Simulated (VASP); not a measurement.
Input of a VASP 6.6.1 run:

Contents of INCAR:

```
PREC = Accurate ; ENCUT = 520
EDIFF = 1E-6 ; ISMEAR = 1
SIGMA = 0.1 ; LREAL = Auto
LASPH = T ; NELM = 100
ALGO = Normal ; ISIF = 2
LWAVE = F ; LCHARG = F
GGA = PE ; NBANDS = 393
LUSENCCL = F
```

Contents of KPOINTS:

```
regular mesh
0
Gamma
  2 2 2
```

POSCAR

```
Cu64O
1.0
    0.0000000000      7.2607001300      7.2607001300
    7.2607001300      0.0000000000      7.2607001300
    7.2607001300      7.2607001300      0.0000000000
Cu O
64 1
Direct
    0.0006395669      0.0005467243     -0.0003051289
   -0.0003992412     -0.0005087584      0.2496661678
    0.0003637667      0.0002116989      0.4999959872
   -0.0003833522     -0.0005019783      0.7517919603
   -0.0023029551      0.2503198131      0.0026565165
    0.0003721832      0.2497979600      0.2504166726
    0.0003377660      0.2497989568      0.4999912591
   -0.0023435242      0.2503228153      0.7499199558
   -0.0023643878      0.4997360831      0.0026751402
   -0.0003963710      0.5016193651      0.2496498579
   -0.0023346691      0.4997156556      0.5004782076
   -0.0027945040      0.5009860212      0.7511665826
    0.0006705254      0.7494985551     -0.0003465293
    0.0006533456      0.7495022616      0.2507204325
   -0.0023218521      0.7524874317      0.5004853534
   -0.0023226525      0.7524757040      0.7499026361
    0.2504171091     -0.0024514852      0.0026633832
    0.2499164381      0.0002199482      0.2504098282
    0.2499254609      0.0002284839      0.4999633528
    0.2504144341     -0.0024591168      0.7499081121
    0.2491660514      0.2490308770      0.0031350082
    0.2499333365      0.2497938318      0.2504017134
    0.2491479835      0.2490200440      0.4992159604
    0.2378946304      0.2376911230      0.7624402645
    0.2504113040      0.4997469671      0.0026725131
    0.2504220771      0.4997228182      0.2477207359
    0.2378154259      0.5122684286      0.4879098601
    0.2378049616      0.5122715797      0.7625678570
    0.2485465665      0.7505591340      0.0007137301
    0.2504285109      0.7524692233      0.2477184703
    0.2491608537      0.7529221921      0.4992181331
    0.2504369857      0.7524847529      0.7498779744
    0.4998433287     -0.0024633258      0.0026666038
    0.5017368522     -0.0004926927      0.2496402304
    0.4998426267     -0.0024637915      0.5004892262
    0.5011322497     -0.0029281135      0.7511640888
    0.4998478293      0.2503402282      0.0026530027
    0.4998391239      0.2503277641      0.2477201695
    0.5124302490      0.2377169798      0.4878883212
    0.5124270274      0.2376590970      0.7625393143
    0.5003361572      0.5002460914     -0.0000237610
    0.5011088231      0.5010190735      0.2472435549
    0.5125091523      0.5123268507      0.4878399357
    0.5011106032      0.5010008404      0.7511590639
    0.5003670097      0.7498060096     -0.0000314222
    0.4998282985      0.7525142300      0.2477120623
    0.4998337478      0.7525012761      0.5004864719
    0.5003509231      0.7498073727      0.7504058769
    0.7496118693      0.0005558942     -0.0003288804
    0.7495902216      0.0005608634      0.2507165135
    0.7526046875     -0.0024579751      0.5004988106
    0.7526378969     -0.0024568076      0.7498987221
    0.7506802314      0.2484377315      0.0007342638
    0.7526183369      0.2503095426      0.2477280155
    0.7530841504      0.2490160938      0.4992223750
    0.7525949076      0.2503138944      0.7499112997
    0.7499268396      0.5002416261     -0.0000291723
    0.7526133190      0.4997138374      0.2477147651
    0.7526265938      0.4997229535      0.5004989739
    0.7499010402      0.5002365573      0.7504168068
    0.7506739185      0.7505750605      0.0007198330
    0.7495859563      0.7494691682      0.2507465408
    0.7506904809      0.7505609087      0.4985824529
    0.7499304719      0.7497881563      0.7504093529
    0.3751848494      0.3751012102      0.6251484545
```

Potentials or basis: VASP PAW PBE potentials, release 64 (Cu, O).

Launch:

```bash
$ cat potpaw_PBE.64/Cu/POTCAR potpaw_PBE.64/O/POTCAR > POTCAR
$ mpirun -np 1 vasp_std > vasp.out
```

Question: Predict the largest force.

Answer: 0.007 eV/Å.

Question: Estimate the band gap on the k mesh.

Answer: Zero (bands 355 and 356 overlap by 0.21 eV).

Question: Predict the pressure.

Answer: 3.3 GPa.

Forces in eV/Å, atoms in the order of the input:
```
Cu  -0.001  0.000  0.002
Cu   0.001  0.001  0.001
Cu   0.000 -0.001 -0.001
Cu  -0.001 -0.001  0.000
Cu  -0.002  0.000  0.001
Cu   0.000 -0.002 -0.001
Cu   0.001  0.000  0.000
Cu  -0.001  0.002  0.002
Cu  -0.002  0.001  0.002
Cu   0.000  0.001 -0.001
Cu   0.001  0.002  0.002
Cu   0.001 -0.001 -0.001
Cu   0.000  0.000  0.000
Cu  -0.001  0.001  0.000
Cu  -0.002  0.002  0.000
Cu  -0.002  0.001  0.000
Cu   0.000 -0.001  0.002
Cu  -0.001  0.000  0.000
Cu   0.000  0.001  0.000
Cu   0.001  0.000  0.002
Cu   0.001  0.001 -0.002
Cu   0.000  0.000  0.001
Cu  -0.001 -0.001 -0.001
Cu   0.002  0.000 -0.002
Cu  -0.003 -0.001  0.000
Cu   0.002  0.002  0.000
Cu   0.000 -0.004  0.001
Cu   0.004 -0.001  0.001
Cu  -0.001  0.001  0.001
Cu   0.001  0.002 -0.001
Cu   0.001 -0.001  0.002
Cu  -0.001  0.001 -0.002
Cu   0.000 -0.001  0.002
Cu   0.001 -0.001 -0.001
Cu   0.002  0.000  0.002
Cu  -0.001  0.001 -0.002
Cu  -0.002 -0.002 -0.001
Cu   0.002  0.002  0.000
Cu  -0.003  0.000  0.000
Cu   0.000  0.003  0.002
Cu   0.000  0.000  0.000
Cu  -0.002 -0.001  0.001
Cu   0.001 -0.001  0.004
Cu   0.002  0.002  0.001
Cu   0.001 -0.001 -0.001
Cu  -0.001  0.002 -0.002
Cu  -0.002  0.001 -0.001
Cu   0.000 -0.001  0.000
Cu   0.000 -0.001  0.000
Cu   0.001  0.001  0.000
Cu   0.001 -0.002  0.001
Cu   0.002 -0.002 -0.001
Cu   0.001 -0.002  0.001
Cu   0.002  0.000 -0.002
Cu  -0.001  0.001  0.002
Cu   0.000 -0.002 -0.001
Cu   0.000  0.001 -0.001
Cu   0.002  0.000 -0.001
Cu   0.000 -0.002 -0.002
Cu  -0.001  0.000  0.001
Cu  -0.001 -0.001 -0.002
Cu   0.000  0.000  0.001
Cu   0.001  0.001 -0.002
Cu   0.000  0.000  0.002
O   -0.003 -0.002 -0.006
```

Caveat: the k points lie up to 0.37 Å⁻¹ apart. With open d or f shells a metallic result of PBE can be an artefact of self-interaction; +U or a hybrid may open a gap.

Time and hardware: the PBE single point behind this (65 atoms in its input) took 12 min on one NVIDIA H100 GPU, with one MPI rank of AMD EPYC 7R13 (Zen 3). The host and GPU were shared with other jobs.
